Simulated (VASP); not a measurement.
# MnS (F-43m) in VASP: settings compared, part 2 of 2

VASP 6.6.1.

## (4) Relaxation of cell and atoms, PBEsol+D3(BJ), collinear spin, ferromagnetic start

File INCAR:

```
SYSTEM = MnS
PREC = Accurate
ENCUT = 680
EDIFF = 1E-7
ISMEAR = -1
SIGMA = 0.05
LREAL = .False.
LASPH = .True.
NELM = 200
ALGO = Normal
ISIF = 3
LWAVE = .False.
LCHARG = .False.
ISPIN = 2
MAGMOM = 4 0
LORBIT = 11
LMAXMIX = 4
GGA = PS
IVDW = 12
IBRION = 2
NSW = 60
EDIFFG = -0.01
GGA_COMPAT = .False.
NELMIN = 4
```

File KPOINTS:

```
Automatic mesh
0
Gamma
  9 9 9
  0 0 0
```

File POSCAR:

```
MnS
1.0
    0.0000000000      2.4734634191      2.4734634191
    2.4734634191      0.0000000000      2.4734634191
    2.4734634191      2.4734634191      0.0000000000
Mn S
1 1
Direct
    0.0000000000      0.0000000000      0.0000000000
    0.7500000000      0.7500000000      0.7500000000
```

Potentials or basis: VASP PAW PBE potentials, release 64 (Mn_sv, S).

Command:

```console
> cat potpaw_PBE.64/Mn_sv/POTCAR potpaw_PBE.64/S/POTCAR > POTCAR
> mpirun -np 1 vasp_std > vasp.out
```

OUTCAR:

```text
SYSTEM = MnS
   PREC = Accurate
   ENCUT = 680
   EDIFF = 1E-7
   ISMEAR = -1
   LREAL = .False.
   LASPH = .True.
   NELM = 200
   ISIF = 3
   ISPIN = 2
   LORBIT = 11
   GGA = PS
   IVDW = 12
   IBRION = 2
   NSW = 60
   EDIFFG = -0.01
   NELMIN = 4
 IVDW          = 12

 ion  position               nearest neighbor table
   1  0.000  0.000  0.000-   2 2.14   2 2.14   2 2.14   2 2.14
   2  0.750  0.750  0.750-   1 2.14   1 2.14   1 2.14   1 2.14

  LATTYP: Found a face centered cubic cell.
 ALAT       =     4.9469268382

  Lattice vectors:

 A1 = (   0.0000000000,   2.4734634191,   2.4734634191)
 A2 = (   2.4734634191,   0.0000000000,   2.4734634191)
 A3 = (   2.4734634191,   2.4734634191,   0.0000000000)

Analysis of symmetry for initial positions (statically):
[... 316 lines left out ...]
  energy without entropy =      -14.84626851  energy(sigma->0) =      -14.85663939

 E-fermi :   9.2150     XC(G=0): -11.7464

 val. band max:        9.2008592928   @ k =   0.4444   0.3333   0.0000
 cond. band min:       9.2431511146   @ k =  -0.3333   0.2222   0.0000
 fundamental gap:      0.0422918218
 Fermi energy:         9.2149894066

 spin component 1

 k-point     1 :       0.0000    0.0000    0.0000
  band No.  band energies     occupation
      1     -69.3443      1.00000
      2     -38.2844      1.00000
      3     -38.2844      1.00000
      4     -38.2844      1.00000
      5      -6.3294      1.00000
      6       4.3403      1.00000
[... 435 lines left out ...]
      5      -4.4977      1.00000
      6       2.2778      1.00000
[... 8 lines left out ...]
     15      16.2881      0.00000
     16      22.6624      0.00000

 [... further k-points ...]

 spin component 2

 k-point     1 :       0.0000    0.0000    0.0000
  band No.  band energies     occupation
      1     -69.3413      1.00000
      2     -38.2816      1.00000
      3     -38.2816      1.00000
      4     -38.2816      1.00000
      5      -6.3292      1.00000
      6       4.3410      1.00000
[... 480 lines left out ...]
  FREE ENERGIE OF THE ION-ELECTRON SYSTEM (eV)
  ---------------------------------------------------
  free  energy   TOTEN  =       -15.7454788223 eV

  energy  without entropy=      -15.7247370527  energy(sigma->0) =      -15.73510794

 reached required accuracy - stopping structural energy minimisation

 total charge

# of ion       s       p       d       tot
------------------------------------------
    1        2.220   6.058   4.924  13.202
    2        1.319   2.427   0.000   3.746
--------------------------------------------------
tot          3.539   8.485   4.924  16.948

 magnetization (x)

# of ion       s       p       d       tot
------------------------------------------
    1        0.000   0.000   0.003   0.003
    2       -0.000  -0.000   0.000  -0.000
--------------------------------------------------
tot          0.000  -0.000   0.003   0.003
```

OSZICAR:

```text
N       E                     dE             d eps       ncg     rms          rms(c)
DAV:   1     0.274322997989E+03    0.27432E+03   -0.12707E+04  2416   0.184E+03
DAV:   2     0.505742247900E+01   -0.26927E+03   -0.26029E+03  2240   0.543E+02
[... 62 lines left out ...]
DAV:   4    -0.148670022953E+02    0.13207E-04   -0.13448E-04  3792   0.141E-01    0.136E-02
DAV:   5    -0.148670066913E+02   -0.43960E-05   -0.23218E-05  4376   0.378E-02    0.806E-03
DAV:   6    -0.148670081623E+02   -0.14710E-05   -0.15180E-06  3616   0.109E-02    0.592E-03
DAV:   7    -0.148670099951E+02   -0.18328E-05   -0.33280E-06  4384   0.137E-02    0.254E-03
DAV:   8    -0.148670102213E+02   -0.22627E-06   -0.10577E-07  1856   0.341E-03    0.151E-03
DAV:   9    -0.148670102772E+02   -0.55869E-07   -0.71490E-08  1376   0.242E-03
   4 F= -.15745479E+02 E0= -.15735108E+02  d E =-.392719E-01  mag=     0.0027
```

Wall time 3.1 min (1 thread of AMD EPYC 9R45 (Zen 5), shared host); peak memory 0.2 GiB.

Results:

* Free energy: -15.7455 eV
* Relaxed volume: 14.34 Å³/atom
* Relaxed cell: a = 3.436 Å, b = 3.436 Å, c = 3.436 Å, α = 60.00°, β = 60.00°, γ = 60.00°
* Space group after relaxing (to 0.1 Å): F-43m (No. 216)
* Energy gained by relaxing: 19.6 meV/atom
* Ionic steps: 4
* Pressure after relaxing: 0.0 GPa
* Net moment: 0.00 μB per cell
* Valence electrons inside the program's atomic spheres: Mn 13.20; S 3.75
* Dispersion energy per atom: -0.439 eV

Step by step:
```csv
step,energy change (eV),largest force (eV/Å),pressure (GPa),volume (Å³)
1,0.0000,0.0000,-7.74,30.27
2,0.0066,0.0000,10.14,27.17
3,-0.0393,0.0000,-0.21,28.72
4,-0.0393,0.0000,0.05,28.69
```

Final structure:
```
Mn S
1.0
     0.00000    2.42966    2.42966
     2.42966    0.00000    2.42966
     2.42966    2.42966    0.00000
Mn S
1 1
Direct
  0.00000 0.00000 0.00000
  0.75000 0.75000 0.75000
```

Levels at points of the mesh, in eV from the Fermi level:
Spin up:
| k point | band 6 | band 7 | band 8 | band 9 | band 10 | band 11 | band 12 | band 13 | band 14 | band 15 |
| --- | --- | --- | --- | --- | --- | --- | --- | --- | --- | --- |
| (0.00, 0.00, 0.00) | -4.87 | -4.87 | -4.87 | -0.79 | -0.79 | 4.04 | 4.06 | 4.06 | 4.06 | 8.10 |
Spin down:
```csv
k point,band 6,band 7,band 8,band 9,band 10,band 11,band 12,band 13,band 14,band 15
"(0.00, 0.00, 0.00)",-4.87,-4.87,-4.87,-0.79,-0.79,4.04,4.06,4.06,4.06,8.10
```

Caveat: the moments typed at the start vanished in this run; the PAW data sets were made with another functional, which shifts forces and pressure a little; semilocal functionals often make such compounds metallic where correlation or magnetic order opens a gap, which also shifts bond lengths.

## (5) Single point, BLYP, collinear spin, ferromagnetic start

This run uses another cell than the first one, of 16.33 Å³/atom.

File INCAR:

```
PREC = Accurate
ENCUT = 540
EDIFF = 1E-6
ISMEAR = -1
SIGMA = 0.05
LREAL = False
LASPH = True
NELM = 300
ALGO = All
ISIF = 2
LWAVE = False
LCHARG = True
ISPIN = 2
MAGMOM = 4 0
LORBIT = 11
LMAXMIX = 4
GGA = B5
ALDAX = 1.0
AGGAX = 1.0
AGGAC = 1.0
ALDAC = 0.0
LVHAR = True
NBANDS = 20
GGA_COMPAT = False
ISEARCH = 1
KPAR = 4
```

File KPOINTS:

```
Automatic mesh
0
Gamma
  9 9 9
```

File POSCAR:

```
MnS
1.0
    0.0000000000      2.5370770193      2.5370770193
    2.5370770193      0.0000000000      2.5370770193
    2.5370770193      2.5370770193      0.0000000000
Mn S
1 1
Direct
    0.0000000000      0.0000000000      0.0000000000
    0.7500000000      0.7500000000      0.7500000000
```

Potentials or basis: VASP PAW PBE potentials, release 64 (Mn_pv, S).

Command:

```console
> cat potpaw_PBE.64/Mn_pv/POTCAR potpaw_PBE.64/S/POTCAR > POTCAR
> mpirun -np 4 vasp_std > vasp.out
```

Run time: 9.9 min. Hardware: 4 MPI ranks of AMD EPYC 7R43 (Zen 3), shared host; peak memory 0.18 GiB.

Results (log left out):

| Property | Result |
| --- | --- |
| Free energy | -12.2243 eV |
| Pressure | 0.1 GPa |
| Net moment | 0.14 μB per cell |
| Site moments | Mn +0.13; S -0.00 μB |
| Valence electrons inside the program's atomic spheres | Mn 11.91; S 3.75 |

Levels at points of the mesh, in eV from the Fermi level:
Spin up:
```csv
k point,band 8,band 9,band 10,band 11,band 12,band 13
"(0.00, 0.00, 0.00)",-0.76,-0.76,3.27,3.27,3.27,3.57
```
Spin down:
| k point | band 7 | band 8 | band 9 | band 10 | band 11 | band 12 |
| --- | --- | --- | --- | --- | --- | --- |
| (0.00, 0.00, 0.00) | -4.39 | -0.62 | -0.62 | 3.32 | 3.32 | 3.32 |

Caveat: the PAW data sets were made with another functional, which shifts forces and pressure a little; semilocal functionals often make such compounds metallic where correlation or magnetic order opens a gap, which also shifts bond lengths. With open d or f shells a metallic result of BLYP can be an artefact of self-interaction; +U or a hybrid may open a gap.

## (6) Single point, PBE

File INCAR:

```
SYSTEM = MnS
ALGO = Normal
EDIFF = 1E-6
ENCUT = 520
GGA = PE
ISIF = 2
ISMEAR = -1
LASPH = .TRUE.
LCHARG = .FALSE.
LREAL = .FALSE.
LWAVE = .FALSE.
NBANDS = 16
NELM = 100
PREC = Accurate
SIGMA = 0.05
```

File KPOINTS:

```
k-points
0
G
  9 9 9
  0 0 0
```

File POSCAR:

```
MnS
1.0
    0.0000000000      2.4734634191      2.4734634191
    2.4734634191      0.0000000000      2.4734634191
    2.4734634191      2.4734634191      0.0000000000
Mn S
1 1
Direct
    0.0000000000      0.0000000000      0.0000000000
    0.7500000000      0.7500000000      0.7500000000
```

Potentials or basis: VASP PAW PBE potentials, release 64 (Mn_pv, S).

Command:

```console
> cat potpaw_PBE.64/Mn_pv/POTCAR potpaw_PBE.64/S/POTCAR > POTCAR
> mpirun -np 1 vasp_std > vasp.out
```

Wall time 12 s (1 thread of Intel Xeon Platinum 8488C (Sapphire Rapids), shared host); peak memory 0.15 GiB.

The run converged. Its results:

```yaml
Free_energy: -13.6764 eV
Pressure: 2.9 GPa
Band_gap_on_the_k_mesh: zero (an odd number of electrons rules out a gap without spin polarisation)
```

Levels at points of the mesh, in eV from the Fermi level:
| k point | band 5 | band 6 | band 7 | band 8 | band 9 | band 10 | band 11 | band 12 | band 13 | band 14 |
| --- | --- | --- | --- | --- | --- | --- | --- | --- | --- | --- |
| (0.00, 0.00, 0.00) | -4.68 | -4.68 | -4.68 | -0.73 | -0.73 | 3.72 | 3.72 | 3.72 | 3.81 | 7.95 |

Caveat: an odd number of electrons without spin polarisation forces a metal; a magnetic or distorted state may lie lower; the run has no spin polarisation; semilocal functionals often make such compounds metallic where correlation or magnetic order opens a gap, which also shifts bond lengths. Spin polarisation is off, so any magnetic state and its effect on volume and gap are missing.

The gap in the log of VASP goes by the Fermi energy; the results here count the filled bands.